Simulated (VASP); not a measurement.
# Ti (P6_3/mmc) in VASP: single point with LDA

Aim: the single point of Ti with LDA.

Everything below comes from runs of VASP 6.6.1. Logs are shortened: lines on timing, memory, paths and dates and some standing lists are left out, and cuts for length are marked.

## 1. The cell of the first run

Symmetry: P6_3/mmc, No. 194, hexagonal system. Conventional cell: a = 2.864 Å, b = 2.864 Å, c = 4.535 Å, α = 90.00°, β = 90.00°, γ = 120.00°. Within 3.7 Å of Ti (site symmetry -6m2) lie 12 Ti at 2.81 to 2.86 Å.

## 2. Single point, LDA

INCAR

```
SYSTEM = Ti
PREC     = Accurate       ! precision mode
ENCUT    = 500            ! plane-wave cutoff, eV
EDIFF    = 1E-6           ! SCF threshold, eV
ISMEAR   = 0              ! smearing method
SIGMA    = 0.1            ! smearing width, eV
LREAL    = .False.        ! projectors in reciprocal space
LASPH    = .True.         ! aspherical terms in the spheres
NELM     = 120            ! most SCF steps
ALGO     = Normal         ! electronic algorithm
ISIF     = 2              ! what is computed and relaxed
LWAVE    = .False.        ! write WAVECAR
LCHARG   = .False.        ! write CHGCAR
GGA      = CA             ! functional
NBANDS   = 19             ! bands
GGA_COMPAT= .False.
```

KPOINTS

```
Automatic mesh
0
Gamma
  18 18 10
  0 0 0
```

POSCAR

```
Ti
1.0
    2.8637659745      0.0000000000      0.0000000000
   -1.4318829873      2.4800940844      0.0000000000
    0.0000000000      0.0000000000      4.5350469321
Ti
2
Direct
    0.3333333333      0.6666666667      0.2500000000
    0.6666666667      0.3333333333      0.7500000000
```

Potentials or basis: VASP PAW LDA potentials, release 64 (Ti_sv).

Run with:

```bash
cat potpaw_LDA.64/Ti_sv/POTCAR > POTCAR
mpirun -np 1 vasp_std > vasp.out
```

OUTCAR:

```text
SYSTEM = Ti
   PREC = Accurate
   ENCUT = 500
   EDIFF = 1E-6
   ISMEAR = 0
   LREAL = .False.
   LASPH = .True.
   NELM = 120
   ISIF = 2
   GGA = CA

 ion  position               nearest neighbor table
   1  0.333  0.667  0.250-   2 2.81   2 2.81   2 2.81   2 2.81   2 2.81   2 2.81
   2  0.667  0.333  0.750-   1 2.81   1 2.81   1 2.81   1 2.81   1 2.81   1 2.81

  LATTYP: Found a hexagonal cell.
 ALAT       =     2.8637659745
 C/A-ratio  =     1.5835955076

  Lattice vectors:

 A1 = (   2.8637659745,   0.0000000000,   0.0000000000)
 A2 = (  -1.4318829873,   2.4800940844,   0.0000000000)
 A3 = (   0.0000000000,   0.0000000000,   4.5350469321)

Analysis of symmetry for initial positions (statically):
=====================================================================
 Subroutine PRICEL returns:
 Original cell was already a primitive cell.

 Routine SETGRP: Setting up the symmetry group for a
 hexagonal supercell.

 Subroutine GETGRP returns: Found 24 space group operations
 (whereof 12 operations were pure point group operations)
 out of a pool of 24 trial point group operations.

The static configuration has the point symmetry D_3d.
 The point group associated with its full space group is D_6h.

Analysis of symmetry for dynamics (positions and initial velocities):
=====================================================================
 Subroutine PRICEL returns:
 Original cell was already a primitive cell.

 Routine SETGRP: Setting up the symmetry group for a
 hexagonal supercell.

 Subroutine GETGRP returns: Found 24 space group operations
 (whereof 12 operations were pure point group operations)
 out of a pool of 24 trial point group operations.

The dynamic configuration has the point symmetry D_3d.
 The point group associated with its full space group is D_6h.

 Subroutine INISYM returns: Found 24 space group operations
 (whereof 12 operations are pure point group operations),
 and found     1 'primitive' translations

----------------------------------------------------------------------------------------

                                     Primitive cell

  volume of cell :      32.2098

  direct lattice vectors                    reciprocal lattice vectors
     2.863765975  0.000000000  0.000000000     0.349190545  0.201605255  0.000000000
    -1.431882987  2.480094084  0.000000000     0.000000000  0.403210510  0.000000000
     0.000000000  0.000000000  4.535046932     0.000000000  0.000000000  0.220504885

  length of vectors
     2.863765975  2.863765975  4.535046932     0.403210510  0.403210510  0.220504885

  position of ions in fractional coordinates (direct lattice)
[... 79 lines left out ...]
   EDIFF  = 0.1E-05   stopping-criterion for ELM
   LREAL  =      F    real-space projection
   EDIFFG = 0.1E-04   stopping-criterion for IOM
   NSW    =      0    number of steps for IOM
   IBRION =     -1    ionic relax: 0-MD 1-quasi-New 2-CG
   NFREE  =      0    steps in history (QN), initial steepest desc. (CG)
   ISIF   =      2    stress and relaxation
   ISYM   =      2    0-nonsym 1-usesym 2-fastsym
   POTIM  = 0.5000    time-step for ionic-motion
   TEBEG  =    0.0;   TEEND  =   0.0 temperature during run
   PSTRESS=    0.0 pullay stress
   NELECT =      24.0000    total number of electrons
   NUPDOWN=      -1.0000    fix difference up-down
   EMIN   =  10.00;   EMAX   =-10.00  energy-range for DOS
   EFERMI =   0.00;   METHOD = LEGACY
   ISMEAR =     0;   SIGMA  =   0.10  broadening in eV -4-tet -1-fermi 0-gaus
   EFERMI_NEDOS =   21; number of points for ismear=-14 and -15
   IALGO  =     38    algorithm
   IMIX   =      4    mixing-type and parameters
     AMIX     =   0.40;   BMIX     =  1.00
     AMIX_MAG =   1.60;   BMIX_MAG =  1.00
  volume/ion in A,a.u.               =      16.10       108.68
  Fermi-wavevector in a.u.,A,eV,Ry     =   1.484167  2.804669 29.970254  2.202752
  Thomas-Fermi vector in A             =   2.597738
   LORBIT       =      0    0 simple, 1 ext, 2 COOP (PROOUT), +10 PAW based schemes
   GGA     = CA    functional components
   LHFCALC =     F    Hartree Fock is set to
   AEXX    =    0.0000 exact exchange contribution
   IVDW    =     0    specifies the selected vdW correction
   LEPSILON=     F    determine dielectric tensor
   LRPA    =     F    only Hartree local field effects (RPA)
 non-spin polarized calculation
 Gauss-broadening in eV      SIGMA  =   0.10
  energy-cutoff  :      500.00
  volume of cell :       32.21
 maximum number of plane-waves:       840
 NGX is ok and might be reduce to    24

 number of electron      24.0000003 magnetization

 Free energy of the ion-electron system (eV)
  ---------------------------------------------------
  ext. energy  EPLUGINS =         0.00000000
  ---------------------------------------------------
  free energy    TOTEN  =       -17.10470941 eV

  energy without entropy =      -17.09486311  energy(sigma->0) =      -17.09978626

 E-fermi :   8.9186     XC(G=0): -12.1509

 val. band max:        8.9166903216   @ k =   0.3889   0.1667   0.3000
 cond. band min:       8.9217864975   @ k =   0.0556  -0.0000   0.5000
 fundamental gap:      0.0050961759
 Fermi energy:         8.9185998007

 k-point     1 :       0.0000    0.0000    0.0000
  band No.  band energies     occupation
      1     -47.1372      2.00000
      2     -46.9414      2.00000
      3     -24.2126      2.00000
      4     -23.3792      2.00000
      5     -23.3792      2.00000
      6     -23.2817      2.00000
[... 505 lines left out ...]
      6     -23.5979      2.00000
[... 11 lines left out ...]
     18      12.7111      0.00000
     19      13.5817      0.00000

 [... further k-points ...]

------------------------ aborting loop because EDIFF is reached ----------------------------------------

  FORCE on cell =-STRESS in cart. coord.  units (eV):
  Direction    XX          YY          ZZ          XY          YZ          ZX
  --------------------------------------------------------------------------------------
  -------------------------------------------------------------------------------------
  Total       -0.0306688     -0.0306688     -0.0288528      0.0000000      0.0000000      0.0000000
  in kB       -1.5255281     -1.5255281     -1.4351937      0.0000000      0.0000000      0.0000000
  external PRESSURE =      -1.4954166 kB  Pullay stress =       0.0000000 kB

 VOLUME and BASIS-vectors are now :
 -----------------------------------------------------------------------------
  energy-cutoff  :      500.00
  volume of cell :       32.21
      direct lattice vectors                 reciprocal lattice vectors
     2.863765975  0.000000000  0.000000000     0.349190545  0.201605255  0.000000000
    -1.431882987  2.480094084  0.000000000     0.000000000  0.403210510  0.000000000
     0.000000000  0.000000000  4.535046932     0.000000000  0.000000000  0.220504885

 POSITION                                       TOTAL-FORCE (eV/Angst)
 -----------------------------------------------------------------------------------
     -0.00000      1.65340      1.13376         0.000000      0.000000      0.000000
      1.43188      0.82670      3.40129        -0.000000      0.000000      0.000000
 -----------------------------------------------------------------------------------
    total drift:                               -0.000000      0.000000     -0.000000

  FREE ENERGIE OF THE ION-ELECTRON SYSTEM (eV)
  ---------------------------------------------------
  free  energy   TOTEN  =       -17.1047094115 eV

  energy  without entropy=      -17.0948631138  energy(sigma->0) =      -17.09978626
```

OSZICAR:

```text
N       E                     dE             d eps       ncg     rms          rms(c)
DAV:   1     0.255905743965E+03    0.25591E+03   -0.12784E+04  8444   0.155E+03
DAV:   2     0.103370563555E+02   -0.24557E+03   -0.24145E+03  8710   0.433E+02
DAV:   3    -0.178415665289E+02   -0.28179E+02   -0.27830E+02 15502   0.122E+02
DAV:   4    -0.189771849816E+02   -0.11356E+01   -0.11334E+01  9679   0.250E+01
DAV:   5    -0.190236738463E+02   -0.46489E-01   -0.46484E-01 12302   0.380E+00    0.125E+01
DAV:   6    -0.171098510903E+02    0.19138E+01   -0.66820E+00  9857   0.260E+01    0.330E+00
DAV:   7    -0.170860821779E+02    0.23769E-01   -0.68865E-01 12624   0.585E+00    0.206E+00
DAV:   8    -0.171126649706E+02   -0.26583E-01   -0.22184E-01  9074   0.564E+00    0.790E-01
DAV:   9    -0.171041062497E+02    0.85587E-02   -0.44192E-02  9141   0.236E+00    0.856E-02
DAV:  10    -0.171047101660E+02   -0.60392E-03   -0.37815E-03 12209   0.341E-01    0.869E-02
DAV:  11    -0.171047229814E+02   -0.12815E-04   -0.11320E-04 10522   0.892E-02    0.468E-02
DAV:  12    -0.171047096945E+02    0.13287E-04   -0.59067E-05  9353   0.734E-02    0.244E-03
DAV:  13    -0.171047094115E+02    0.28302E-06   -0.15931E-06  6591   0.122E-02
   1 F= -.17104709E+02 E0= -.17099786E+02  d E =-.984630E-02
```

It took 78 s on 1 thread of Intel Xeon 8481C, shared host; peak memory 0.22 GiB.

Results:

| Property | Result |
| --- | --- |
| Free energy | -17.1047 eV |
| Pressure | -0.1 GPa |
| Band gap on the k mesh | zero (bands 12 and 13 overlap by 1.15 eV) |
